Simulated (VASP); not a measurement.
Write the native input for VASP 6.6.1 that does the following.

| Item | Value |
| --- | --- |
| Task | single point |
| Functional | BLYP |
| Potentials or basis | VASP PAW PBE potentials, release 64 (Ti_sv, O) |
| Cutoff | 520 eV |
| k mesh | 6 × 6 × 3 |
| Occupations | fermi-dirac, width 0.05 eV |
| Spin | no spin polarisation |
| Dipole correction | no |
| Further INCAR settings | ALGO = Normal; EDIFF = 1e-06; NBANDS = 60 |

The structure of TiO2 lies in POSCAR:

```
TiO2
1.0
    6.1535771931     -1.8834685000      0.0000000000
    6.1535771931      1.8834685000      0.0000000000
   -1.9283261078      0.0000000000      6.3289668713
Ti O
4 8
Direct
    0.9000710000      0.9000710000      0.2896020000
    0.1952860000      0.1952860000      0.2837620000
    0.0999290000      0.0999290000      0.7103980000
    0.8047140000      0.8047140000      0.7162380000
    0.3619310000      0.3619310000      0.2933970000
    0.2634885000      0.2634885000      0.6525000000
    0.8671885000      0.8671885000      0.9952910000
    0.7365115000      0.7365115000      0.3475000000
    0.9416475000      0.9416475000      0.6300210000
    0.1328115000      0.1328115000      0.0047090000
    0.6380690000      0.6380690000      0.7066030000
    0.0583525000      0.0583525000      0.3699790000
```

One way to write it, as run:

INCAR

```
PREC = Accurate
ENCUT = 520
EDIFF = 1E-6
ISMEAR = -1
SIGMA = 0.05
LREAL = F
LASPH = T
NELM = 80
ALGO = Normal
ISIF = 2
LWAVE = F
LCHARG = F
GGA = B5
ALDAX = 1.0
AGGAX = 1.0
AGGAC = 1.0
ALDAC = 0.0
NBANDS = 60
```

KPOINTS

```
regular mesh
0
Gamma
  6 6 3
```

Potentials or basis: VASP PAW PBE potentials, release 64 (Ti_sv, O).

Command:

```console
$ cat potpaw_PBE.64/Ti_sv/POTCAR potpaw_PBE.64/O/POTCAR > POTCAR
$ mpirun -np 1 vasp_std > vasp.out
```

It gave:

```
Pressure               : 4.2 GPa
Largest force          : 0.125 eV/Å
Band gap on the k mesh : 2.73 eV (least direct gap 2.88 eV)
```

Caveat: the cell stands under pressure; the PAW data sets were made with another functional, which shifts forces and pressure a little.

It took 10 min on 1 thread of Intel(R) Xeon(R) Platinum 8259CL CPU @ 2.50GHz (Skylake/Cascade Lake), with other jobs on the host, peak memory 0.44 GiB.
